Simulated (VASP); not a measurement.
# Sn7BO15 (a cell with a defect) in VASP: a series of runs, part 2 of 2

VASP 6.6.1. The steps go on from the part before.

## (3) Single point, PBE, collinear spin

Input file INCAR:

```
SYSTEM = Sn7BO15
PREC = Accurate
ENCUT = 520
EDIFF = 1E-6
ISMEAR = -1
SIGMA = 0.01
LREAL = .FALSE.
LASPH = .TRUE.
NELM = 200
ALGO = Normal
ISIF = 2
LWAVE = .FALSE.
LCHARG = .FALSE.
ISPIN = 2
MAGMOM = 0 0 0 0 0.01 0 0 0.06 0.14 0.01 0.03 0.07 0.03 0.02 0.07 0.06 0.14 0.01 0.02 0.1 0.04 0.12 0
LORBIT = 11
NUPDOWN = 1.0
GGA = PE
NBANDS = 116
GGA_COMPAT = .FALSE.
```

Input file KPOINTS:

```
regular mesh
0
G
  1 1 1
  0 0 0
```

Input file POSCAR:

```
Sn7BO15
1.0
    4.8274600320      4.8274600320      0.0000000000
   -4.8274600320      4.8274600320      0.0000000000
    0.0000000000      0.0000000000      6.4759066843
Sn O B
7 15 1
Direct
    0.0186337342      0.5002421053      0.2453510532
    0.5005821089     -0.0014537382      0.2509900826
   -0.0027128379     -0.0095130589     -0.0011625546
    0.5119011437      0.4594933356     -0.0015916618
    0.0158597308      0.5010781485      0.7511058625
    0.5011323506     -0.0017690014      0.7463102857
   -0.0012726177      0.0047343927      0.4989855063
    0.0014736864      0.8033765494      0.2560494045
    0.5180043947      0.2902635279      0.2436571448
   -0.0030725813      0.1958889058      0.2465431005
    0.4762328358      0.6861108633      0.3041739152
    0.3033671238     -0.0210572925     -0.0018194569
    0.8139540952      0.5184213591     -0.0004511941
    0.2064443282      0.5035897083     -0.0022934233
    0.6929592870     -0.0458282149     -0.0012750745
    0.0036522458      0.8044944581      0.7418309554
    0.5246272619      0.2903140219      0.7530651882
   -0.0041129881      0.1962338672      0.7517696666
    0.4778994528      0.6847307972      0.6907531429
    0.3009971139      0.0085947392      0.4992122139
    0.2259046997      0.5161225046      0.4982594551
    0.6984663218     -0.0105538556      0.4986693305
    0.4036315649      0.6291968963      0.4979115838
```

Potentials or basis: VASP PAW PBE potentials, release 64 (Sn_d, O, B).

On the command line:

```bash
cat potpaw_PBE.64/Sn_d/POTCAR potpaw_PBE.64/O/POTCAR potpaw_PBE.64/B/POTCAR > POTCAR
mpirun -np 1 vasp_gam > vasp.out
```

OUTCAR:

```text
SYSTEM = Sn7BO15
   PREC = Accurate
   ENCUT = 520
   EDIFF = 1E-6
   ISMEAR = -1
   LREAL = .FALSE.
   LASPH = .TRUE.
   NELM = 200
   ISIF = 2
   ISPIN = 2
   LORBIT = 11
   NUPDOWN = 1.0
   GGA = PE

 ion  position               nearest neighbor table
   1  0.019  0.500  0.245-  14 2.05   8 2.07  10 2.08  13 2.12  21 2.17   5 3.20   5 3.28   3 3.71
                             4 3.74
   2  0.501  0.999  0.251-   9 2.00  22 2.10  20 2.11  15 2.12  12 2.12  11 2.17   6 3.21   6 3.27
                             4 3.55
   3  0.997  0.990  0.999-  12 2.09  15 2.09  16 2.09   8 2.10  18 2.13  10 2.13   7 3.24   7 3.24
                             5 3.71   1 3.71
   4  0.512  0.459  0.998-   9 1.96  17 1.97  13 2.10  14 2.11  11 2.52  19 2.53   2 3.55   6 3.55
                             1 3.74   5 3.76
   5  0.016  0.501  0.751-  14 2.06  16 2.07  18 2.09  13 2.12  21 2.18   1 3.20   1 3.28   3 3.71
                             4 3.76
   6  0.501  0.998  0.746-  17 2.00  22 2.10  20 2.11  15 2.12  12 2.12  19 2.18   2 3.21   2 3.27
                             4 3.55   7 3.76
   7  0.999  0.005  0.499-  22 2.05  20 2.06  16 2.08   8 2.09  10 2.09  18 2.10   3 3.24   3 3.24
                             6 3.76
   8  0.001  0.803  0.256-   1 2.07   7 2.09   3 2.10
   9  0.518  0.290  0.244-   4 1.96   2 2.00
  10  0.997  0.196  0.247-   1 2.08   7 2.09   3 2.13
  11  0.476  0.686  0.304-  23 1.40   2 2.17   4 2.52
  12  0.303  0.979  0.998-   3 2.09   6 2.12   2 2.12
  13  0.814  0.518  1.000-   4 2.10   1 2.12   5 2.12
  14  0.206  0.504  0.998-   1 2.05   5 2.06   4 2.11
  15  0.693  0.954  0.999-   3 2.09   6 2.12   2 2.12
  16  0.004  0.804  0.742-   5 2.07   7 2.08   3 2.09
  17  0.525  0.290  0.753-   4 1.97   6 2.00
  18  0.996  0.196  0.752-   5 2.09   7 2.10   3 2.13
  19  0.478  0.685  0.691-  23 1.40   6 2.18   4 2.53
  20  0.301  0.009  0.499-   7 2.06   6 2.11   2 2.11
  21  0.226  0.516  0.498-  23 1.44   1 2.17   5 2.18
  22  0.698  0.989  0.499-   7 2.05   6 2.10   2 2.10
  23  0.404  0.629  0.498-  19 1.40  11 1.40  21 1.44

  LATTYP: Found a simple tetragonal cell.
 ALAT       =     6.8270594491
 C/A-ratio  =     0.9485645661

  Lattice vectors:

 A1 = (   4.8274600320,   4.8274600320,   0.0000000000)
 A2 = (  -4.8274600320,   4.8274600320,   0.0000000000)
 A3 = (   0.0000000000,   0.0000000000,   6.4759066843)

Analysis of symmetry for initial positions (statically):
=====================================================================
 Subroutine PRICEL returns:
 Original cell was already a primitive cell.

 Routine SETGRP: Setting up the symmetry group for a
 simple tetragonal supercell.

 Subroutine GETGRP returns: Found  1 space group operations
 (whereof  1 operations were pure point group operations)
 out of a pool of 16 trial point group operations.

The static configuration has the point symmetry C_1 .

Analysis of symmetry for dynamics (positions and initial velocities):
=====================================================================
 Subroutine PRICEL returns:
 Original cell was already a primitive cell.

 Routine SETGRP: Setting up the symmetry group for a
 simple tetragonal supercell.

 Subroutine GETGRP returns: Found  1 space group operations
 (whereof  1 operations were pure point group operations)
 out of a pool of 16 trial point group operations.

The dynamic configuration has the point symmetry C_1 .

Analysis of structural, dynamic, and magnetic symmetry:
[... 141 lines left out ...]
   NUPDOWN=       1.0000    fix difference up-down
   EMIN   =  10.00;   EMAX   =-10.00  energy-range for DOS
   EFERMI =   0.00;   METHOD = LEGACY
   ISMEAR =    -1;   SIGMA  =   0.01  broadening in eV -4-tet -1-fermi 0-gaus
   EFERMI_NEDOS =   21; number of points for ismear=-14 and -15
   IALGO  =     38    algorithm
   IMIX   =      4    mixing-type and parameters
     AMIX     =   0.40;   BMIX     =  1.00
     AMIX_MAG =   1.60;   BMIX_MAG =  1.00
  volume/ion in A,a.u.               =      13.12        88.56
  Fermi-wavevector in a.u.,A,eV,Ry     =   1.405497  2.656004 26.877251  1.975422
  Thomas-Fermi vector in A             =   2.527952
   LORBIT       =     11    0 simple, 1 ext, 2 COOP (PROOUT), +10 PAW based schemes
   GGA     = PE    functional components
   LHFCALC =     F    Hartree Fock is set to
   AEXX    =    0.0000 exact exchange contribution
   IVDW    =     0    specifies the selected vdW correction
   LEPSILON=     F    determine dielectric tensor
   LRPA    =     F    only Hartree local field effects (RPA)
 spin polarized calculation
  energy-cutoff  :      520.00
  volume of cell :      301.83
 maximum number of plane-waves:      4061
 NGX is ok and might be reduce to    50

 number of electron     191.0000021 magnetization       0.9999997

 Free energy of the ion-electron system (eV)
  ---------------------------------------------------
  ext. energy  EPLUGINS =         0.00000000
  ---------------------------------------------------
  free energy    TOTEN  =      -141.50246416 eV

  energy without entropy =     -141.50245390  energy(sigma->0) =     -141.50245903

 E-fermi :   4.4877     XC(G=0): -10.5161

 val. band max:        4.3879895006   @ k =   0.0000   0.0000   0.0000
 cond. band min:       4.5874093829   @ k =   0.0000   0.0000   0.0000
 fundamental gap:      0.1994198823
 Fermi energy:         4.6117328861

 spin component 1

 k-point     1 :       0.0000    0.0000    0.0000
  band No.  band energies     occupation
      1     -16.4758      1.00000
      2     -16.4387      1.00000
      3     -16.1860      1.00000
      4     -16.1733      1.00000
      5     -16.1678      1.00000
      6     -16.1329      1.00000
[... 99 lines left out ...]
    106      11.8020      0.00000
    107      11.8527      0.00000
 Fermi energy:         4.4877025396

 spin component 2

 k-point     1 :       0.0000    0.0000    0.0000
  band No.  band energies     occupation
      1     -16.4650      1.00000
      2     -16.4274      1.00000
      3     -16.1750      1.00000
      4     -16.1550      1.00000
      5     -16.1523      1.00000
      6     -16.1165      1.00000
[... 99 lines left out ...]
    106      11.8570      0.00000
    107      11.8744      0.00000
 [bands above 107 left out]

------------------------ aborting loop because EDIFF is reached ----------------------------------------

  FORCE on cell =-STRESS in cart. coord.  units (eV):
  Direction    XX          YY          ZZ          XY          YZ          ZX
  --------------------------------------------------------------------------------------
  -------------------------------------------------------------------------------------
  Total        7.9460518      5.5953660      4.6341673     -2.9398580     -0.0135052      0.0360372
  in kB       42.1787809     29.7010041     24.5988238    -15.6051871     -0.0716875      0.1912908
  external PRESSURE =      32.1595362 kB  Pullay stress =       0.0000000 kB

 VOLUME and BASIS-vectors are now :
 -----------------------------------------------------------------------------
  energy-cutoff  :      520.00
  volume of cell :      301.83
      direct lattice vectors                 reciprocal lattice vectors
     4.827460032  4.827460032  0.000000000     0.103574136  0.103574136  0.000000000
    -4.827460032  4.827460032  0.000000000    -0.103574136  0.103574136  0.000000000
     0.000000000  0.000000000  6.475906684     0.000000000  0.000000000  0.154418531

 POSITION                                       TOTAL-FORCE (eV/Angst)
 -----------------------------------------------------------------------------------
     -2.32495      2.50485      1.58887        -0.039752     -0.270053      0.173378
     -2.40390      7.23698      1.62539         0.400588     -0.661857     -0.218588
      0.03283      9.59590      6.46838        -0.109574      0.259911      0.031170
      0.25300      4.68937      6.46560        -0.772504      0.539724     -0.014220
     -2.34237      2.49550      4.86409         0.026360     -0.280519     -0.151330
     -2.39972      7.23812      4.83304         0.370739     -0.646583      0.214149
[... 15 lines left out ...]
     -1.40469      8.14833      3.22934        -0.258495     -0.020385     -0.021032
     -1.08891      4.98594      3.22443         0.128732      0.186659     -0.036243
 -----------------------------------------------------------------------------------
    total drift:                               -0.000295      0.000331      0.000804

  FREE ENERGIE OF THE ION-ELECTRON SYSTEM (eV)
  ---------------------------------------------------
  free  energy   TOTEN  =      -141.5024641563 eV

  energy  without entropy=     -141.5024538966  energy(sigma->0) =     -141.50245903

 total charge

# of ion       s       p       d       tot
------------------------------------------
    1        0.996   0.969  10.235  12.201
    2        0.897   1.035  10.319  12.251
    3        0.939   1.004  10.295  12.239
    4        0.909   0.997  10.277  12.183
    5        1.002   0.962  10.231  12.194
    6        0.898   1.033  10.318  12.249
[... 15 lines left out ...]
   22        1.570   3.471   0.000   5.041
   23        0.702   1.303   0.000   2.005
--------------------------------------------------
tot         30.835  60.418  72.010 163.263

 magnetization (x)

# of ion       s       p       d       tot
------------------------------------------
    1        0.009   0.002   0.000   0.011
    2       -0.000  -0.005  -0.002  -0.007
    3        0.006  -0.002  -0.000   0.003
    4       -0.003  -0.004  -0.000  -0.007
    5        0.009   0.002   0.000   0.011
    6       -0.001  -0.005  -0.002  -0.008
[... 15 lines left out ...]
   22        0.002   0.099   0.000   0.100
   23        0.001  -0.002   0.000  -0.001
--------------------------------------------------
tot          0.045   0.769  -0.005   0.809
```

Wall time 4.9 min (1 thread of Intel Xeon 8481C, shared host); peak memory 0.45 GiB.

Results:

* Free energy: -141.5025 eV
* Pressure: 3.2 GPa
* Largest force: 0.942 eV/Å
* Net moment: 1.00 μB per cell
* Site moments: Sn +0.01, -0.01, +0.00, -0.00 (each value once); O +0.05, +0.12, +0.01, +0.03, +0.06, +0.02, +0.13, +0.08, +0.04, +0.10 (each value once); B -0.00 μB
* Valence electrons inside the program's atomic spheres: Sn 12.20, 12.25, 12.24, 12.18, 12.19, 12.30 (each value once); O 5.04, 5.01, 5.03, 5.10, 5.02, 5.00, 5.05, 5.09 (each value once); B 2.00

Forces in eV/Å, atoms in the order of the input:
```
Sn  -0.040 -0.270  0.173
Sn   0.401 -0.662 -0.219
Sn  -0.110  0.260  0.031
Sn  -0.773  0.540 -0.014
Sn   0.026 -0.281 -0.151
Sn   0.371 -0.647  0.214
Sn  -0.094  0.271 -0.005
O    0.113  0.015  0.085
O    0.034  0.106  0.117
O   -0.140  0.045  0.070
O   -0.007 -0.197 -0.150
O    0.019  0.328  0.018
O   -0.031 -0.207  0.000
O    0.427  0.192 -0.039
O   -0.175 -0.122  0.006
O    0.127 -0.077 -0.088
O    0.042  0.054 -0.100
O   -0.126  0.054 -0.112
O   -0.030 -0.130  0.230
O   -0.046  0.360 -0.021
O    0.138  0.201  0.011
O   -0.258 -0.020 -0.021
B    0.129  0.187 -0.036
```

Stress tensor (GPa, compression positive):
```
 4.22 -1.56  0.02
-1.56  2.97 -0.01
 0.02 -0.01  2.46
```

Caveat: the k points lie up to 0.97 Å⁻¹ apart, too coarse for converged energies, forces and pressures; spin-orbit coupling is left out, which moves the levels of the heavy elements; the total moment is fixed, so each spin has its own Fermi level and the state may be an excited one.
